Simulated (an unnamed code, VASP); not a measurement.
**WS2: VASP beside the unnamed code**

Contents of POSCAR:

```
WS2
1.0
    3.1831225544      0.0000000000      0.0000000000
   -1.5915612772      2.7566649955      0.0000000000
    0.0000000000      0.0000000000     35.1805582101
W S
4 8
Direct
    0.3333333333      0.6666666667      0.5923166100
    0.3333333333      0.6666666667      0.2234000000
    0.6666666667      0.3333333333      0.7766000000
    0.6666666667      0.3333333333      0.4076833900
    0.3333333333      0.6666666667      0.8211496400
    0.3333333333      0.6666666667      0.4520236900
    0.6666666667      0.3333333333      0.6366210700
    0.6666666667      0.3333333333      0.2677418400
    0.3333333333      0.6666666667      0.7322581600
    0.3333333333      0.6666666667      0.3633789300
    0.6666666667      0.3333333333      0.5479763100
    0.6666666667      0.3333333333      0.1788503600
```

INCAR.step1

```
SYSTEM = WS2
  PREC = Accurate
  ENCUT = 520
  ISMEAR = -1
  SIGMA = 0.05
  LREAL = .FALSE.
  LASPH = .TRUE.
  NELM = 60
  NBANDS = 64
  GGA = PE
  ALGO = Normal
  EDIFF = 1E-4
  LWAVE = .TRUE.
  LCHARG = .FALSE.
```

Contents of INCAR.step2:

```
SYSTEM = WS2
  PREC = Accurate
  ENCUT = 520
  EDIFF = 1E-6
  ISMEAR = -1
  SIGMA = 0.05
  LREAL = .FALSE.
  LASPH = .TRUE.
  NELM = 60
  ALGO = Normal
  ISIF = 2
  LWAVE = .FALSE.
  LCHARG = .TRUE.
  METAGGA = R2SCAN
  LMIXTAU = .TRUE.
  LELF = .TRUE.
  LVHAR = .TRUE.
  NBANDS = 64
  ISTART = 1
```

KPOINTS

```
regular mesh
0
G
  10 10 1
  0 0 0
```

The input input.yaml:

```yaml
crystal:
  lattice:
    - [3.1831225544, 0.0, 0.0]
    - [-1.5915612772, 2.7566649955, 0.0]
    - [0.0, 0.0, 35.1805582101]
  atoms:
    - { symbol: W, position: [0.3333333333, 0.6666666667, 0.59231661] }
    - { symbol: W, position: [0.3333333333, 0.6666666667, 0.2234] }
    - { symbol: W, position: [0.6666666667, 0.3333333333, 0.7766] }
    - { symbol: W, position: [0.6666666667, 0.3333333333, 0.40768339] }
    - { symbol: S, position: [0.3333333333, 0.6666666667, 0.82114964] }
    - { symbol: S, position: [0.3333333333, 0.6666666667, 0.45202369] }
    - { symbol: S, position: [0.6666666667, 0.3333333333, 0.63662107] }
    - { symbol: S, position: [0.6666666667, 0.3333333333, 0.26774184] }
    - { symbol: S, position: [0.3333333333, 0.6666666667, 0.73225816] }
    - { symbol: S, position: [0.3333333333, 0.6666666667, 0.36337893] }
    - { symbol: S, position: [0.6666666667, 0.3333333333, 0.54797631] }
    - { symbol: S, position: [0.6666666667, 0.3333333333, 0.17885036] }
hamiltonian:
  xc: r2scan
  pseudopotentials: { kind: paw }
kpoints:
  mp_grid: { grid: [10, 10, 1] }
  band_path:
    path:
      - [[0.0, 0.0, 0.0], [0.5, 0.0, 0.0], [0.3333333333, 0.3333333333, 0.0], [0.0, 0.0, 0.0], [0.0, 0.0, 0.5], [0.5, 0.0, 0.5], [0.3333333333, 0.3333333333, 0.5], [0.0, 0.0, 0.5]]
      - [[0.5, 0.0, 0.5], [0.5, 0.0, 0.0]]
      - [[0.3333333333, 0.3333333333, 0.0], [0.3333333333, 0.3333333333, 0.5]]
    npoints: 10
scf:
  occupations: { method: fermi_dirac, width: 0.05 }
  n_extra_bands: 30
output:
  forces: true
  stress: true
  eigenvalues: true
  fatbands: false
```

Alike in both runs: functional r2SCAN; k mesh 10 × 10 × 1; occupations fermi-dirac, width 0.05 eV; no spin polarisation.

|  | VASP | unnamed code |
| --- | --- | --- |
| version | VASP 6.6.1 | unnamed code |
| potentials or method | VASP PAW PBE potentials, release 64 (W_sv, S) | unnamed-code PAW |
| plane-wave cutoff (eV) | 520 | 500 |
| valence electrons in the cell | 104 | 104 |
| task | single point | band structure |

The unnamed code gave:

- gap on the k mesh at the Fermi level (eV): 1.54
- least direct gap on the mesh (eV): 2.23
- rms of the force components (eV/Å): 0.052

Q: Estimate VASP's values.

A: gap on the k mesh at the Fermi level (eV): 1.55; least direct gap on the mesh (eV): 2.23; rms of the force components (eV/Å): 0.048.

VASP's potentials were made for PBE, not for r2SCAN. Atom by atom the forces differ by 0.010 eV/Å (rms over components). With one functional, cell and mesh, what is left measures potentials, basis and numerics.

Spin-orbit coupling is off throughout. Noted on the unnamed code's run: the k mesh misses the band edges, so the gap on the mesh is wider than the one along the path.

How long it took:

- unnamed code: 43 s of wall time on 4 threads of an Intel Xeon at 2.7 GHz, started by `dft run input.yaml --threads 4 --pin off --max-ram 11264MiB --backend cpu --events-out ev --progress --plain --runs-dir out`.

Each time is that of a single run on a host shared with other jobs, which can slow it. A time includes anything else that the run computed. The unnamed code was a development build.
